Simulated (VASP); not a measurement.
# PaSb (Pm-3m) in VASP: notebook

PaSb is run at these levels: r2SCAN, PBE; tasks: single point.

Program: VASP 6.6.1. These are calculated values, not measurements. Logs are shortened: lines on timing, memory, paths and dates and some standing lists are left out, and cuts for length are marked.

## Step 1: The cell of the first run

Symmetry: Pm-3m, No. 221, cubic system. The conventional cell has a = 3.783 Å, b = 3.783 Å, c = 3.783 Å, α = 90.00°, β = 90.00°, γ = 90.00°. Within 4.3 Å of Pa (site symmetry m-3m) lie 8 Sb at 3.28 Å and 6 Pa at 3.78 Å. Within 4.3 Å of Sb (site symmetry m-3m) lie 8 Pa at 3.28 Å and 6 Sb at 3.78 Å.

## Step 2: Single point, r2SCAN, collinear spin

The input, POSCAR:

```
PaSb
1.0
    3.7828618874      0.0000000000      0.0000000000
    0.0000000000      3.7828618874      0.0000000000
    0.0000000000      0.0000000000      3.7828618874
Pa Sb
1 1
Direct
    0.0000000000      0.0000000000      0.0000000000
    0.5000000000      0.5000000000      0.5000000000
```

The input, INCAR.step1:

```
ALGO = Normal ; EDIFF = 1E-4
ENCUT = 520 ; GGA = PE
ISMEAR = 0 ; ISPIN = 2
LASPH = True ; LCHARG = False
LMAXMIX = 6 ; LREAL = False
LWAVE = True ; MAGMOM = 1.56 0
NBANDS = 20 ; NELM = 150
PREC = Accurate ; SIGMA = 0.05
```

The input, INCAR.step2:

```
ALGO = Normal ; EDIFF = 1E-7
ENCUT = 520 ; ISIF = 2
ISMEAR = 0 ; ISPIN = 2
ISTART = 1 ; LASPH = True
LCHARG = True ; LELF = True
LMAXMIX = 6 ; LMIXTAU = True
LORBIT = 11 ; LREAL = False
LVHAR = True ; LWAVE = False
MAGMOM = 1.56 0 ; METAGGA = R2SCAN
NBANDS = 20 ; NELM = 150
PREC = Accurate ; SIGMA = 0.05
```

The input, KPOINTS:

```
k-points
0
Gamma
  10 10 10
```

Potentials or basis: VASP PAW PBE potentials, release 64 (Pa, Sb).

The run is started by

```sh
> cat potpaw_PBE.64/Pa/POTCAR potpaw_PBE.64/Sb/POTCAR > POTCAR
> cp INCAR.step1 INCAR
> mpirun -np 1 vasp_std > vasp.out
> cp INCAR.step2 INCAR
> mpirun -np 1 vasp_std > vasp.out
```

OUTCAR:

```text
EDIFF = 1E-7
   ENCUT = 520
   ISIF = 2
   ISMEAR = 0
   ISPIN = 2
   ISTART = 1
   LASPH = True
   LORBIT = 11
   LREAL = False
   METAGGA = R2SCAN
   NELM = 150
   PREC = Accurate

 ion  position               nearest neighbor table
   1  0.000  0.000  0.000-   2 3.28   2 3.28   2 3.28   2 3.28   2 3.28   2 3.28   2 3.28   2 3.28

   2  0.500  0.500  0.500-   1 3.28   1 3.28   1 3.28   1 3.28   1 3.28   1 3.28   1 3.28   1 3.28

  LATTYP: Found a simple cubic cell.
 ALAT       =     3.7828618874

  Lattice vectors:

 A1 = (   3.7828618874,   0.0000000000,   0.0000000000)
 A2 = (   0.0000000000,   3.7828618874,   0.0000000000)
 A3 = (   0.0000000000,   0.0000000000,   3.7828618874)

Analysis of symmetry for initial positions (statically):
=====================================================================
 Subroutine PRICEL returns:
 Original cell was already a primitive cell.

 Routine SETGRP: Setting up the symmetry group for a
 simple cubic supercell.

 Subroutine GETGRP returns: Found 48 space group operations
 (whereof 48 operations were pure point group operations)
 out of a pool of 48 trial point group operations.

The static configuration has the point symmetry O_h .

Analysis of symmetry for dynamics (positions and initial velocities):
=====================================================================
 Subroutine PRICEL returns:
 Original cell was already a primitive cell.

 Routine SETGRP: Setting up the symmetry group for a
 simple cubic supercell.

 Subroutine GETGRP returns: Found 48 space group operations
 (whereof 48 operations were pure point group operations)
 out of a pool of 48 trial point group operations.

The dynamic configuration has the point symmetry O_h .

Analysis of structural, dynamic, and magnetic symmetry:
=====================================================================
 Subroutine PRICEL returns:
 Original cell was already a primitive cell.

 Routine SETGRP: Setting up the symmetry group for a
 simple cubic supercell.

 Subroutine GETGRP returns: Found 48 space group operations
 (whereof 48 operations were pure point group operations)
 out of a pool of 48 trial point group operations.

The overall configuration has the point symmetry O_h .

 Subroutine INISYM returns: Found 48 space group operations
 (whereof 48 operations are pure point group operations),
 and found     1 'primitive' translations

----------------------------------------------------------------------------------------

                                     Primitive cell

  volume of cell :      54.1329

  direct lattice vectors                    reciprocal lattice vectors
     3.782861887  0.000000000  0.000000000     0.264350122  0.000000000  0.000000000
     0.000000000  3.782861887  0.000000000     0.000000000  0.264350122  0.000000000
     0.000000000  0.000000000  3.782861887     0.000000000  0.000000000  0.264350122

  length of vectors
     3.782861887  3.782861887  3.782861887     0.264350122  0.264350122  0.264350122

  position of ions in fractional coordinates (direct lattice)
     0.000000000  0.000000000  0.000000000
     0.500000000  0.500000000  0.500000000

  ion indices of the primitive-cell ions
   primitive index   ion index
                 1           1
                 2           2

----------------------------------------------------------------------------------------

 KPOINTS: k-points

Automatic generation of k-mesh.
 Grid dimensions read from file:
 generate k-points for:   10   10   10

 Generating k-lattice:

  Cartesian coordinates                     Fractional coordinates (reciprocal lattice)
     0.026435012  0.000000000  0.000000000     0.100000000  0.000000000  0.000000000
     0.000000000  0.026435012  0.000000000     0.000000000  0.100000000  0.000000000
     0.000000000  0.000000000  0.026435012     0.000000000  0.000000000  0.100000000

  Length of vectors
     0.026435012  0.026435012  0.026435012

  Shift w.r.t. Gamma in fractional coordinates (k-lattice)
     0.000000000  0.000000000  0.000000000

 Subroutine IBZKPT returns following result:
 ===========================================

 Found     56 irreducible k-points:

 Following reciprocal coordinates:
            Coordinates               Weight
  0.000000  0.000000  0.000000      1.000000
  0.100000  0.000000  0.000000      6.000000
  0.200000  0.000000  0.000000      6.000000
  0.300000  0.000000  0.000000      6.000000
  0.400000  0.000000  0.000000      6.000000
  0.500000  0.000000  0.000000      3.000000
[... 16 lines left out ...]
  0.200000  0.100000  0.100000     24.000000
  0.300000  0.100000  0.100000     24.000000
 [... further k-points ...]
   k-points           NKPTS =     56   k-points in BZ     NKDIM =     56   number of bands    NBANDS=     20
   number of dos      NEDOS =    301   number of ions     NIONS =      2
   total plane-waves  NPLWV =  21952
   dimension x,y,z NGX =    28 NGY =   28 NGZ =   28
   dimension x,y,z NGXF=    56 NGYF=   56 NGZF=   56
   ions per type =               1   1
   NGX,Y,Z   is equivalent  to a cutoff of  12.31, 12.31, 12.31 a.u.
   NGXF,Y,Z  is equivalent  to a cutoff of  24.61, 24.61, 24.61 a.u.
 SYSTEM =  unknown system
   PREC   = accura    normal or accurate (medium, high low for compatibility)
   ISTART =      1    job   : 0-new  1-cont  2-samecut
   ICHARG =      0    charge: 1-file 2-atom 10-const
   ISPIN  =      2    spin polarized calculation?
   LNONCOLLINEAR =      F non collinear calculations
   LSORBIT =      F    spin-orbit coupling
   LASPH  =      T    aspherical Exc in radial PAW
   ENCUT  =  520.0 eV  38.22 Ry    6.18 a.u.   7.03  7.03  7.03*2*pi/ulx,y,z
   NELM   =    150;   NELMIN=  2; NELMDL=  0     # of ELM steps
   EDIFF  = 0.1E-06   stopping-criterion for ELM
   LREAL  =      F    real-space projection
   EDIFFG = 0.1E-05   stopping-criterion for IOM
   NSW    =      0    number of steps for IOM
   IBRION =     -1    ionic relax: 0-MD 1-quasi-New 2-CG
   NFREE  =      0    steps in history (QN), initial steepest desc. (CG)
   ISIF   =      2    stress and relaxation
   ISYM   =      2    0-nonsym 1-usesym 2-fastsym
   POTIM  = 0.5000    time-step for ionic-motion
   TEBEG  =    0.0;   TEEND  =   0.0 temperature during run
   PSTRESS=    0.0 pullay stress
   NELECT =      18.0000    total number of electrons
   NUPDOWN=      -1.0000    fix difference up-down
   EMIN   =  10.00;   EMAX   =-10.00  energy-range for DOS
   EFERMI =   0.00;   METHOD = LEGACY
   ISMEAR =     0;   SIGMA  =   0.05  broadening in eV -4-tet -1-fermi 0-gaus
   EFERMI_NEDOS =   21; number of points for ismear=-14 and -15
   IALGO  =     38    algorithm
   IMIX   =      4    mixing-type and parameters
     AMIX     =   0.40;   BMIX     =  1.00
     AMIX_MAG =   1.60;   BMIX_MAG =  1.00
  volume/ion in A,a.u.               =      27.07       182.65
  Fermi-wavevector in a.u.,A,eV,Ry     =   1.134171  2.143272 17.501769  1.286344
  Thomas-Fermi vector in A             =   2.270875
   LORBIT       =     11    0 simple, 1 ext, 2 COOP (PROOUT), +10 PAW based schemes
   METAGGA = R2SCAN    functional components
   LHFCALC =     F    Hartree Fock is set to
   AEXX    =    0.0000 exact exchange contribution
   IVDW    =     0    specifies the selected vdW correction
   LEPSILON=     F    determine dielectric tensor
   LRPA    =     F    only Hartree local field effects (RPA)
 spin polarized calculation
 Gauss-broadening in eV      SIGMA  =   0.05
  energy-cutoff  :      520.00
  volume of cell :       54.13
 maximum number of plane-waves:      1472
   NGX = 15   NGY = 15   NGZ = 15

 number of electron      17.9999999 magnetization       0.0002939

 number of electron      17.9999999 magnetization      -0.0002771

 Free energy of the ion-electron system (eV)
  ---------------------------------------------------
  ext. energy  EPLUGINS =         0.00000000
  ---------------------------------------------------
  free energy    TOTEN  =      -103.50989736 eV

  energy without entropy =     -103.50685489  energy(sigma->0) =     -103.50837612

 E-fermi :  10.2412     XC(G=0): -11.7620

 val. band max:       10.2394887393   @ k =   0.5000   0.0000   0.0000
 cond. band min:      10.2428902595   @ k =   0.3000   0.1000   0.0000
 fundamental gap:      0.0034015203
 Fermi energy:        10.2412287931

 spin component 1

 k-point     1 :       0.0000    0.0000    0.0000
  band No.  band energies     occupation
      1     -33.5696      1.00000
      2      -9.1883      1.00000
      3      -9.1883      1.00000
      4      -9.1883      1.00000
      5      -1.0879      1.00000
      6       8.6144      1.00000
[... 12 lines left out ...]
     19      14.2768      0.00000
     20      14.2902      0.00000

 k-point     2 :       0.1000    0.0000    0.0000
  band No.  band energies     occupation
      1     -33.5665      1.00000
      2      -9.2797      1.00000
      3      -9.1794      1.00000
      4      -9.1794      1.00000
      5      -0.9245      1.00000
      6       8.3509      1.00000
[... 12 lines left out ...]
     19      14.7671      0.00000
     20      14.7671      0.00000
[... 465 lines left out ...]
      3      -9.2422      1.00000
      4      -9.2207      1.00000
      5      -0.2350      1.00000
      6       7.3765      1.00000
[... 12 lines left out ...]
     19      15.2348      0.00000
     20      15.6261      0.00000

 k-point    24 :       0.3000    0.1000    0.1000
  band No.  band energies     occupation
      1     -33.5425      1.00000
      2      -9.7394      1.00000
      3      -9.2104      1.00000
      4      -9.1899      1.00000
      5       0.3019      1.00000
      6       6.2036      1.00000
[... 12 lines left out ...]
     19      15.6726      0.00000
     20      16.5954      0.00000

 [... further k-points ...]

 spin component 2

 k-point     1 :       0.0000    0.0000    0.0000
  band No.  band energies     occupation
      1     -33.5697      1.00000
      2      -9.1884      1.00000
      3      -9.1884      1.00000
      4      -9.1884      1.00000
      5      -1.0879      1.00000
      6       8.6142      1.00000
[... 12 lines left out ...]
     19      14.2767      0.00000
     20      14.4053      0.00000

 k-point     2 :       0.1000    0.0000    0.0000
  band No.  band energies     occupation
      1     -33.5666      1.00000
      2      -9.2798      1.00000
      3      -9.1795      1.00000
      4      -9.1795      1.00000
      5      -0.9245      1.00000
      6       8.3507      1.00000
[... 12 lines left out ...]
     19      14.7671      0.00000
     20      14.7671      0.00000
[... 465 lines left out ...]
      3      -9.2423      1.00000
      4      -9.2208      1.00000
      5      -0.2350      1.00000
      6       7.3765      1.00000
[... 12 lines left out ...]
     19      15.2347      0.00000
     20      15.6261      0.00000

 k-point    24 :       0.3000    0.1000    0.1000
  band No.  band energies     occupation
      1     -33.5426      1.00000
      2      -9.7395      1.00000
      3      -9.2106      1.00000
      4      -9.1900      1.00000
      5       0.3019      1.00000
      6       6.2035      1.00000
[... 12 lines left out ...]
     19      15.6726      0.00000
     20      16.5953      0.00000

 [... further k-points ...]

------------------------ aborting loop because EDIFF is reached ----------------------------------------

  FORCE on cell =-STRESS in cart. coord.  units (eV):
  Direction    XX          YY          ZZ          XY          YZ          ZX
  --------------------------------------------------------------------------------------
  -------------------------------------------------------------------------------------
  Total       -1.7912706     -1.7912706     -1.7912706      0.0000000     -0.0000000     -0.0000000
  in kB      -53.0164117    -53.0164117    -53.0164117      0.0000000     -0.0000000     -0.0000000
  external PRESSURE =     -53.0164117 kB  Pullay stress =       0.0000000 kB

 VOLUME and BASIS-vectors are now :
 -----------------------------------------------------------------------------
  energy-cutoff  :      520.00
  volume of cell :       54.13
      direct lattice vectors                 reciprocal lattice vectors
     3.782861887  0.000000000  0.000000000     0.264350122  0.000000000  0.000000000
     0.000000000  3.782861887  0.000000000     0.000000000  0.264350122  0.000000000
     0.000000000  0.000000000  3.782861887     0.000000000  0.000000000  0.264350122

 POSITION                                       TOTAL-FORCE (eV/Angst)
 -----------------------------------------------------------------------------------
      0.00000      0.00000      0.00000         0.000000      0.000000      0.000000
      1.89143      1.89143      1.89143         0.000000      0.000000      0.000000
 -----------------------------------------------------------------------------------
    total drift:                               -0.000000      0.000000     -0.000000

  FREE ENERGIE OF THE ION-ELECTRON SYSTEM (eV)
  ---------------------------------------------------
  free  energy   TOTEN  =      -103.5098973591 eV

  energy  without entropy=     -103.5068548871  energy(sigma->0) =     -103.50837612

 total charge

# of ion       s       p       d       f       tot
--------------------------------------------------
    1        2.138   5.831   1.294   1.144  10.407
    2        1.096   1.386   0.036   0.000   2.518
--------------------------------------------------
tot          3.234   7.217   1.330   1.144  12.925

 magnetization (x)

# of ion       s       p       d       f       tot
--------------------------------------------------
    1       -0.000  -0.000  -0.000  -0.000  -0.000
    2        0.000   0.000   0.000   0.000   0.000
--------------------------------------------------
tot          0.000   0.000  -0.000  -0.000  -0.000
```

It took 6.9 min on 1 thread of Intel Xeon Platinum 8488C (Sapphire Rapids), shared host; peak memory 0.27 GiB.

Results:

```yaml
Free_energy: -103.5099 eV
Pressure: -5.3 GPa
Band_gap_on_the_k_mesh: zero (filled and empty bands overlap)
Net_moment: 0.00 μB per cell
Valence_electrons_inside_the_program's_atomic_spheres: Pa 10.41; Sb 2.52
```

Caveat: the cell stands under tension; the PAW data sets were made with another functional, which shifts forces and pressure a little; spin-orbit coupling is left out, which moves the levels of the heavy elements.

## Step 3: Single point, PBE, collinear spin

This run uses another cell than the first one, of 32.17 Å³/atom.

The input, INCAR:

```
SYSTEM = PaSb
PREC = Accurate
ENCUT = 520
EDIFF = 1E-7
ISMEAR = 0
SIGMA = 0.05
LREAL = .False.
LASPH = .True.
NELM = 150
ALGO = Normal
ISIF = 2
LWAVE = .False.
LCHARG = .False.
ISPIN = 2
MAGMOM = 2 0
LORBIT = 11
LMAXMIX = 6
GGA = PE
NBANDS = 20
```

The input, KPOINTS:

```
regular mesh
0
Gamma
  6 6 6
  0 0 0
```

The input, POSCAR:

```
PaSb
1.0
    4.0070648480      0.0000000000      0.0000000000
    0.0000000000      4.0070648480      0.0000000000
    0.0000000000      0.0000000000      4.0070648480
Pa Sb
1 1
Direct
    0.0000000000      0.0000000000      0.0000000000
    0.5000000000      0.5000000000      0.5000000000
```

Potentials or basis: VASP PAW PBE potentials, release 64 (Pa, Sb).

The run is started by

```sh
> cat potpaw_PBE.64/Pa/POTCAR potpaw_PBE.64/Sb/POTCAR > POTCAR
> mpirun -np 1 vasp_std > vasp.out
```

Wall time 55 s (1 thread of Intel Xeon Platinum 8488C (Sapphire Rapids), shared host); peak memory 0.22 GiB.

The run converged. Its results:

* Free energy: -13.9023 eV
* Pressure: -11.1 GPa
* Net moment: 1.89 μB per cell
* Site moments: Pa +1.46; Sb -0.08 μB
* Valence electrons inside the program's atomic spheres: Pa 10.30; Sb 2.44

Levels at points of the mesh, in eV from the Fermi level:
Spin up:
| k point | band 7 | band 8 | band 9 | band 10 | band 11 | band 12 | band 13 | band 14 |
| --- | --- | --- | --- | --- | --- | --- | --- | --- |
| (0.00, 0.00, 0.00) | -1.54 | -0.69 | -0.69 | -0.69 | 0.36 | 0.36 | 0.36 | 0.45 |
| (0.50, 0.00, 0.00) | -1.10 | -1.10 | -0.92 | -0.04 | -0.01 | 0.29 | 0.29 | 0.35 |
| (0.50, 0.50, 0.00) | -2.45 | -1.62 | -0.57 | 0.05 | 0.05 | 0.61 | 0.74 | 0.74 |
| (0.50, 0.50, 0.50) | -3.84 | -3.84 | 0.14 | 0.14 | 0.14 | 0.68 | 0.72 | 0.72 |
Spin down:
```
           k point  band 6  band 7  band 8  band 9  band 10  band 11
(0.00, 0.00, 0.00)   -0.42   -0.42   -0.29   -0.29    -0.29     0.92
(0.50, 0.00, 0.00)   -4.56   -0.95   -0.95    0.40     0.48     1.01
(0.50, 0.50, 0.00)   -2.34   -2.34   -0.52   -0.24     1.07     1.07
(0.50, 0.50, 0.50)   -3.69   -3.69   -3.69    1.18     1.18     1.18
```

Caveat: the cell stands under tension; spin-orbit coupling is left out, which moves the levels of the heavy elements.
